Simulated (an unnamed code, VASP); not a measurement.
**One calculation of Si3C2, two programs**

Contents of INCAR:

```
SYSTEM = Si3C2
PREC = Accurate
ENCUT = 600
EDIFF = 1E-6
ISMEAR = 0
SIGMA = 0.1
LREAL = .FALSE.
LASPH = .TRUE.
NELM = 80
ALGO = Normal
ISIF = 3
LWAVE = .FALSE.
LCHARG = .FALSE.
GGA = PE
IBRION = 2
NSW = 100
EDIFFG = -0.01
```

KPOINTS

```
Automatic mesh
0
G
  12 12 4
  0 0 0
```

The input POSCAR:

```
Si3C2
1.0
    3.0987734086      0.0000000000      0.0000000000
   -1.5493867043      2.6836164924      0.0000000000
    0.0000000000      0.0000000000     16.3816035206
Si C
6 4
Direct
    0.3333333333      0.6666666667      0.2500000000
    0.3333333333      0.6666666667      0.5808264937
    0.3333333333      0.6666666667      0.9191735063
    0.6666666667      0.3333333333      0.0808264937
    0.6666666667      0.3333333333      0.4191735063
    0.6666666667      0.3333333333      0.7500000000
    0.3333333333      0.6666666667      0.0833830195
    0.3333333333      0.6666666667      0.4166169805
    0.6666666667      0.3333333333      0.5833830195
    0.6666666667      0.3333333333      0.9166169805
```

Input for the unnamed code:

```yaml
crystal:
  lattice:
    - [3.0987734086, 0.0, 0.0]
    - [-1.5493867043, 2.6836164924, 0.0]
    - [0.0, 0.0, 16.3816035206]
  atoms:
    - { symbol: Si, position: [0.3333333333, 0.6666666667, 0.25] }
    - { symbol: Si, position: [0.3333333333, 0.6666666667, 0.5808264937] }
    - { symbol: Si, position: [0.3333333333, 0.6666666667, 0.9191735063] }
    - { symbol: Si, position: [0.6666666667, 0.3333333333, 0.0808264937] }
    - { symbol: Si, position: [0.6666666667, 0.3333333333, 0.4191735063] }
    - { symbol: Si, position: [0.6666666667, 0.3333333333, 0.75] }
    - { symbol: C, position: [0.3333333333, 0.6666666667, 0.0833830195] }
    - { symbol: C, position: [0.3333333333, 0.6666666667, 0.4166169805] }
    - { symbol: C, position: [0.6666666667, 0.3333333333, 0.5833830195] }
    - { symbol: C, position: [0.6666666667, 0.3333333333, 0.9166169805] }
basis:
  ecutwfc: 420
kpoints:
  mp_grid: { grid: [12, 12, 4] }
hamiltonian:
  xc: pbe
scf:
  occupations: { method: gaussian, width: 0.1 }
output:
  forces: true
  stress: true
  eigenvalues: true
  write_density: true
  write_potential: true
  elf: true
  volumetric_format: npy
relax:
  adjacent_minimum: "off"
  f_tol: 0.01
  max_steps: 80
  cell: { stress_tol: 0.05 }
```

Alike in both runs: task relaxation of cell and atoms; functional PBE; k mesh 12 × 12 × 4; occupations gaussian, width 0.1 eV; no spin polarisation.

|  | VASP | unnamed code |
| --- | --- | --- |
| version | VASP 6.6.1 | unnamed code |
| potentials or method | VASP PAW PBE potentials, release 64 (Si, C) | scalar-relativistic, plane waves, PAW |
| plane-wave cutoff (eV) | 600 | 420 |
| valence electrons in the cell | 40 | 40 |

VASP gave:

| Quantity | Value |
| --- | --- |
| gap on the k mesh at the Fermi level, each at its own relaxed structure (eV) | none |
| relaxed volume (Å³/atom) | 13.36 |
| relaxed length of the cell vector where the two differ most in proportion (Å) | 15.912 |

Problem. What did the unnamed code give for the same quantities?

Solution. gap on the k mesh at the Fermi level, each at its own relaxed structure (eV): none; relaxed volume (Å³/atom): 13.38; relaxed length of the cell vector where the two differ most in proportion (Å): 15.930.

A gap of «none» marks a metal or a gap that the smearing closes.

Run times:

|  | unnamed code | VASP |
| --- | --- | --- |
| wall time | 97 s | not given |
| run on | 1 thread | 1 core |
| processor | Intel Xeon at 2.7 GHz | Intel Xeon 6975P-C (Granite Rapids) |
| launch command | `dft run input.yaml --threads 1 --pin off --max-ram 2560MiB --backend cpu --events-out ev --progress --plain --runs-dir out` | `mpirun -np 1 vasp_std > vasp.out` |

Each time is that of a single run on a shared host, so it is rough. The unnamed code's time covers its whole relaxation, of 6 steps. The unnamed code was a development build. These times show the scale of the cost.
